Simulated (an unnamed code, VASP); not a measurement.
**Ga4P4CO in VASP and in the unnamed code**

```
Ga P C O
1.0
     7.76242    0.00000    0.00000
    -3.88121    6.72245    0.00000
     0.00000    0.00000   18.39681
Ga P C O
4 4 1 1
Direct
  0.16667 0.33333 0.23900
  0.16667 0.83333 0.23900
  0.66667 0.33333 0.23900
  0.66667 0.83333 0.23900
  0.33333 0.16667 0.21743
  0.33333 0.66667 0.21743
  0.83333 0.16667 0.21743
  0.83333 0.66667 0.21743
  0.44158 0.55842 0.33467
  0.55842 0.44158 0.33467
```

Alike in both runs: task single point; functional PBE; dispersion D3(BJ); k mesh 6 × 6 × 1; occupations gaussian, width 0.05 eV; no spin polarisation.

```csv
,VASP,unnamed code
version,VASP 6.6.1,unnamed code
potentials or method,"VASP PAW PBE potentials, release 64 (Ga_d, P, C, O), cutoff 520 eV","scalar-relativistic, plane waves, PAW"
valence electrons in the cell,82,82
```

|  | VASP | unnamed code | unnamed code less VASP |
| --- | --- | --- | --- |
| gap on the k mesh at the Fermi level (eV) | 0.33 | 0.33 | -0.002 |
| least direct gap on the mesh (eV) | 0.34 | 0.34 | -0.001 |
| rms of the force components (eV/Å) | 2.199 | 2.220 | +0.0203 |

Atom by atom the forces differ by 0.021 eV/Å (rms over components).

Time and hardware:

|  | VASP | unnamed code |
| --- | --- | --- |
| wall time | not given | 83 s |
| run on | 1 core | 1 thread |
| processor | Intel Xeon Platinum 8488C (Sapphire Rapids) | Arm Neoverse V1 |
| launch command | `mpirun -np 1 vasp_std > vasp.out` | `dft run input.yaml --threads 1 --pin off --max-ram 3072MiB --backend cpu --events-out ev --progress --plain --runs-dir out` |

Each time is that of a single run on a shared host, so it is rough. A run may also have computed things that aren't shown. The unnamed code was a development build. These times show the scale of the cost.
